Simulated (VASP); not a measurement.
# Au (Im-3m) in VASP: single point with LDA

Aim: the single point of Au with LDA.

Program: VASP 6.6.1. These are calculated values, not measurements. Logs are shortened: lines on timing, memory, paths and dates and some standing lists are left out, and cuts for length are marked.

## Step 1: The cell of the first run

Symmetry: Im-3m, No. 229, cubic system. The conventional cell has a = 3.214 Å, b = 3.214 Å, c = 3.214 Å, α = 90.00°, β = 90.00°, γ = 90.00°. Au (site symmetry m-3m) has 14 Au at 2.78 to 3.21 Å within 3.7 Å.

This isn't the form of Au at room conditions, which is fcc.

## Step 2: Single point, LDA

Contents of INCAR:

```
SYSTEM = Au
PREC = Accurate ; ENCUT = 500
EDIFF = 1E-6 ; ISMEAR = 0
SIGMA = 0.1 ; LREAL = .FALSE.
LASPH = .TRUE. ; NELM = 120
ALGO = Normal ; ISIF = 2
LWAVE = .FALSE. ; LCHARG = .FALSE.
NBANDS = 12 ; GGA_COMPAT = .FALSE.
```

Contents of KPOINTS:

```
regular mesh
0
G
  18 18 18
  0 0 0
```

Contents of POSCAR:

```
Au
1.0
   -1.6070613699      1.6070613699      1.6070613699
    1.6070613699     -1.6070613699      1.6070613699
    1.6070613699      1.6070613699     -1.6070613699
Au
1
Direct
    0.0000000000      0.0000000000      0.0000000000
```

Potentials or basis: VASP PAW LDA potentials, release 64 (Au).

On the command line:

```sh
cat potpaw_LDA.64/Au/POTCAR > POTCAR
mpirun -np 1 vasp_std > vasp.out
```

OUTCAR:

```text
SYSTEM = Au
   PREC = Accurate
   ENCUT = 500
   EDIFF = 1E-6
   ISMEAR = 0
   LREAL = .FALSE.
   LASPH = .TRUE.
   NELM = 120
   ISIF = 2

 ion  position               nearest neighbor table
   1  0.000  0.000  0.000-

  LATTYP: Found a body centered cubic cell.
 ALAT       =     3.2141227398

  Lattice vectors:

 A1 = (  -1.6070613699,   1.6070613699,   1.6070613699)
 A2 = (   1.6070613699,  -1.6070613699,   1.6070613699)
 A3 = (   1.6070613699,   1.6070613699,  -1.6070613699)

Analysis of symmetry for initial positions (statically):
=====================================================================
 Subroutine PRICEL returns:
 Original cell was already a primitive cell.

 Routine SETGRP: Setting up the symmetry group for a
 body centered cubic supercell.

 Subroutine GETGRP returns: Found 48 space group operations
 (whereof 48 operations were pure point group operations)
 out of a pool of 48 trial point group operations.

The static configuration has the point symmetry O_h .

Analysis of symmetry for dynamics (positions and initial velocities):
=====================================================================
 Subroutine PRICEL returns:
 Original cell was already a primitive cell.

 Routine SETGRP: Setting up the symmetry group for a
 body centered cubic supercell.

 Subroutine GETGRP returns: Found 48 space group operations
 (whereof 48 operations were pure point group operations)
 out of a pool of 48 trial point group operations.

The dynamic configuration has the point symmetry O_h .

 Subroutine INISYM returns: Found 48 space group operations
 (whereof 48 operations are pure point group operations),
 and found     1 'primitive' translations

----------------------------------------------------------------------------------------

                                     Primitive cell

  volume of cell :      16.6019

  direct lattice vectors                    reciprocal lattice vectors
    -1.607061370  1.607061370  1.607061370     0.000000000  0.311126886  0.311126886
     1.607061370 -1.607061370  1.607061370     0.311126886  0.000000000  0.311126886
     1.607061370  1.607061370 -1.607061370     0.311126886  0.311126886  0.000000000

  length of vectors
     2.783511944  2.783511944  2.783511944     0.439999862  0.439999862  0.439999862

  position of ions in fractional coordinates (direct lattice)
     0.000000000  0.000000000  0.000000000

  ion indices of the primitive-cell ions
   primitive index   ion index
                 1           1

----------------------------------------------------------------------------------------

 KPOINTS: regular mesh

Automatic generation of k-mesh.
 Grid dimensions read from file:
 generate k-points for:   18   18   18

 Generating k-lattice:

  Cartesian coordinates                     Fractional coordinates (reciprocal lattice)
     0.000000000  0.017284827  0.017284827     0.055555556  0.000000000  0.000000000
     0.017284827  0.000000000  0.017284827     0.000000000  0.055555556  0.000000000
     0.017284827  0.017284827  0.000000000     0.000000000  0.000000000  0.055555556

  Length of vectors
     0.024444437  0.024444437  0.024444437

  Shift w.r.t. Gamma in fractional coordinates (k-lattice)
     0.000000000  0.000000000  0.000000000

 Subroutine IBZKPT returns following result:
 ===========================================

 Found    195 irreducible k-points:

 Following reciprocal coordinates:
            Coordinates               Weight
  0.000000  0.000000  0.000000      1.000000
  0.055556  0.000000  0.000000     12.000000
  0.111111  0.000000  0.000000     12.000000
  0.166667  0.000000  0.000000     12.000000
  0.222222  0.000000  0.000000     12.000000
  0.277778  0.000000  0.000000     12.000000
[... 16 lines left out ...]
  0.333333  0.111111 -0.000000     48.000000
  0.388889  0.111111  0.000000     48.000000
 [... further k-points ...]
   k-points           NKPTS =    195   k-points in BZ     NKDIM =    195   number of bands    NBANDS=     12
   number of dos      NEDOS =    301   number of ions     NIONS =      1
   total plane-waves  NPLWV =   8000
   dimension x,y,z NGX =    20 NGY =   20 NGZ =   20
   dimension x,y,z NGXF=    40 NGYF=   40 NGZF=   40
   ions per type =               1
   NGX,Y,Z   is equivalent  to a cutoff of  11.95, 11.95, 11.95 a.u.
   NGXF,Y,Z  is equivalent  to a cutoff of  23.89, 23.89, 23.89 a.u.
 SYSTEM =  Au
   PREC   = accura    normal or accurate (medium, high low for compatibility)
   ISTART =      0    job   : 0-new  1-cont  2-samecut
   ICHARG =      2    charge: 1-file 2-atom 10-const
   ISPIN  =      1    spin polarized calculation?
   LNONCOLLINEAR =      F non collinear calculations
   LSORBIT =      F    spin-orbit coupling
   LASPH  =      T    aspherical Exc in radial PAW
   ENCUT  =  500.0 eV  36.75 Ry    6.06 a.u.   5.07  5.07  5.07*2*pi/ulx,y,z
   NELM   =    120;   NELMIN=  2; NELMDL= -5     # of ELM steps
   EDIFF  = 0.1E-05   stopping-criterion for ELM
   LREAL  =      F    real-space projection
   EDIFFG = 0.1E-04   stopping-criterion for IOM
   NSW    =      0    number of steps for IOM
   IBRION =     -1    ionic relax: 0-MD 1-quasi-New 2-CG
   NFREE  =      0    steps in history (QN), initial steepest desc. (CG)
   ISIF   =      2    stress and relaxation
   ISYM   =      2    0-nonsym 1-usesym 2-fastsym
   POTIM  = 0.5000    time-step for ionic-motion
   TEBEG  =    0.0;   TEEND  =   0.0 temperature during run
   PSTRESS=    0.0 pullay stress
   NELECT =      11.0000    total number of electrons
   NUPDOWN=      -1.0000    fix difference up-down
   EMIN   =  10.00;   EMAX   =-10.00  energy-range for DOS
   EFERMI =   0.00;   METHOD = LEGACY
   ISMEAR =     0;   SIGMA  =   0.10  broadening in eV -4-tet -1-fermi 0-gaus
   EFERMI_NEDOS =   21; number of points for ismear=-14 and -15
   IALGO  =     38    algorithm
   IMIX   =      4    mixing-type and parameters
     AMIX     =   0.40;   BMIX     =  1.00
     AMIX_MAG =   1.60;   BMIX_MAG =  1.00
  volume/ion in A,a.u.               =      16.60       112.04
  Fermi-wavevector in a.u.,A,eV,Ry     =   1.427206  2.697028 27.713930  2.036916
  Thomas-Fermi vector in A             =   2.547400
   LORBIT       =      0    0 simple, 1 ext, 2 COOP (PROOUT), +10 PAW based schemes
   GGA     = CA    functional components
   LHFCALC =     F    Hartree Fock is set to
   AEXX    =    0.0000 exact exchange contribution
   IVDW    =     0    specifies the selected vdW correction
   LEPSILON=     F    determine dielectric tensor
   LRPA    =     F    only Hartree local field effects (RPA)
 non-spin polarized calculation
 Gauss-broadening in eV      SIGMA  =   0.10
  energy-cutoff  :      500.00
  volume of cell :       16.60
 maximum number of plane-waves:       434
   NGX = 11   NGY = 11   NGZ = 11

 number of electron      11.0000004 magnetization

 Free energy of the ion-electron system (eV)
  ---------------------------------------------------
  ext. energy  EPLUGINS =         0.00000000
  ---------------------------------------------------
  free energy    TOTEN  =        -4.42644079 eV

  energy without entropy =       -4.42604391  energy(sigma->0) =       -4.42624235

 E-fermi :   9.7547     XC(G=0): -13.1382

 val. band max:        9.7117587201   @ k =   0.3889   0.0556   0.0556
 cond. band min:       9.8113133610   @ k =  -0.3333   0.3333   0.3333
 fundamental gap:      0.0995546409
 Fermi energy:         9.7546832757

 k-point     1 :       0.0000    0.0000    0.0000
  band No.  band energies     occupation
      1      -0.4483      2.00000
      2       4.6891      2.00000
      3       4.6891      2.00000
      4       4.6891      2.00000
      5       6.7420      2.00000
      6       6.7420      2.00000
      7      26.2058      0.00000
      8      26.2058      0.00000
      9      26.2058      0.00000
     10      34.4433      0.00000
     11      34.4433      0.00000
     12      34.4433      0.00000

 k-point     2 :       0.0556    0.0000    0.0000
  band No.  band energies     occupation
      1      -0.3311      2.00000
      2       4.6502      2.00000
      3       4.6922      2.00000
      4       4.7740      2.00000
      5       6.6938      2.00000
      6       6.7447      2.00000
      7      26.2239      0.00000
      8      26.2442      0.00000
      9      26.3615      0.00000
     10      32.8777      0.00000
     11      33.0811      0.00000
     12      34.0410      0.00000

 k-point     3 :       0.1111    0.0000    0.0000
  band No.  band energies     occupation
      1       0.0112      2.00000
      2       4.5399      2.00000
      3       4.6975      2.00000
      4       5.0243      2.00000
      5       6.5760      2.00000
      6       6.7538      2.00000
      7      26.0827      0.00000
      8      26.2585      0.00000
      9      26.8165      0.00000
     10      31.2574      0.00000
     11      31.4734      0.00000
     12      32.9344      0.00000
[... 286 lines left out ...]
 k-point    23 :       0.3333    0.1111   -0.0000
  band No.  band energies     occupation
      1       2.5043      2.00000
      2       3.7413      2.00000
      3       5.7612      2.00000
      4       6.5476      2.00000
      5       7.1033      2.00000
      6       8.8604      2.00000
      7      16.2997      0.00000
      8      22.1067      0.00000
      9      23.9778      0.00000
     10      30.6796      0.00000
     11      33.1753      0.00000
     12      33.2743      0.00000

 k-point    24 :       0.3889    0.1111    0.0000
  band No.  band energies     occupation
      1       2.4855      2.00000
      2       3.6579      2.00000
      3       6.2229      2.00000
      4       6.5949      2.00000
      5       7.4046      2.00000
      6       9.8908      0.05427
      7      14.3622      0.00000
      8      21.6238      0.00000
      9      23.3788      0.00000
     10      31.3634      0.00000
     11      32.7481      0.00000
     12      33.5029      0.00000

 [... further k-points ...]

------------------------ aborting loop because EDIFF is reached ----------------------------------------

  FORCE on cell =-STRESS in cart. coord.  units (eV):
  Direction    XX          YY          ZZ          XY          YZ          ZX
  --------------------------------------------------------------------------------------
  -------------------------------------------------------------------------------------
  Total        0.0531487      0.0531487      0.0531487     -0.0000000      0.0000000     -0.0000000
  in kB        5.1291556      5.1291556      5.1291556     -0.0000000      0.0000000     -0.0000000
  external PRESSURE =       5.1291556 kB  Pullay stress =       0.0000000 kB

 VOLUME and BASIS-vectors are now :
 -----------------------------------------------------------------------------
  energy-cutoff  :      500.00
  volume of cell :       16.60
      direct lattice vectors                 reciprocal lattice vectors
    -1.607061370  1.607061370  1.607061370     0.000000000  0.311126886  0.311126886
     1.607061370 -1.607061370  1.607061370     0.311126886  0.000000000  0.311126886
     1.607061370  1.607061370 -1.607061370     0.311126886  0.311126886  0.000000000

 POSITION                                       TOTAL-FORCE (eV/Angst)
 -----------------------------------------------------------------------------------
      0.00000      0.00000      0.00000        -0.000000      0.000000     -0.000000
 -----------------------------------------------------------------------------------
    total drift:                                0.000000     -0.000000      0.000000

  FREE ENERGIE OF THE ION-ELECTRON SYSTEM (eV)
  ---------------------------------------------------
  free  energy   TOTEN  =        -4.4264407941 eV

  energy  without entropy=       -4.4260439119  energy(sigma->0) =       -4.42624235
```

Wall time 41 s (1 thread of Intel Xeon 8481C, shared host); peak memory 0.14 GiB.

What came out:

```yaml
Free_energy: -4.4264 eV
Pressure: 0.5 GPa
Band_gap_on_the_k_mesh: zero (an odd number of electrons rules out a gap without spin polarisation)
```

Caveat: spin-orbit coupling is left out, which moves the levels of the heavy elements.

The gap in the log of VASP goes by the Fermi energy; the results here count the filled bands.